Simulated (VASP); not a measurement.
NaI (rock salt type):

```
CELL_PARAMETERS angstrom
0.00000 3.26500 3.26500
3.26500 0.00000 3.26500
3.26500 3.26500 0.00000
ATOMIC_POSITIONS crystal
Na 0.00000 0.00000 0.00000
I 0.50000 0.50000 0.50000
```

Base run:

- Program: VASP 6.6.1
- Functional: r2SCAN
- Potentials or basis: VASP PAW PBE potentials, release 64 (Na_pv, I)
- Cutoff: 520 eV
- k mesh: 6 × 6 × 6
- Occupations: fermi-dirac, width 0.02 eV
- Spin: no spin polarisation

Its results: band gap on the k mesh 4.36 eV; pressure -0.6 GPa.

Problem. The run is repeated on the same cell with these changes: functional from r2SCAN to PBE. What comes out?

Solution. Band gap on the k mesh 3.57 eV; pressure 0.0 GPa.

Caveats: spin-orbit coupling is left out, which moves the levels of the heavy elements; the PAW data sets were made with another functional, which shifts forces and pressure a little (at least some runs).

Wall time of the runs with 2 atoms in the input: PBE single point, 6.6 s; r2SCAN single point, 30 s. They ran on one MPI rank of Intel Xeon 6975P-C (Granite Rapids). This isn't a like-for-like benchmark. The hosts were shared with other jobs, which can slow a run.
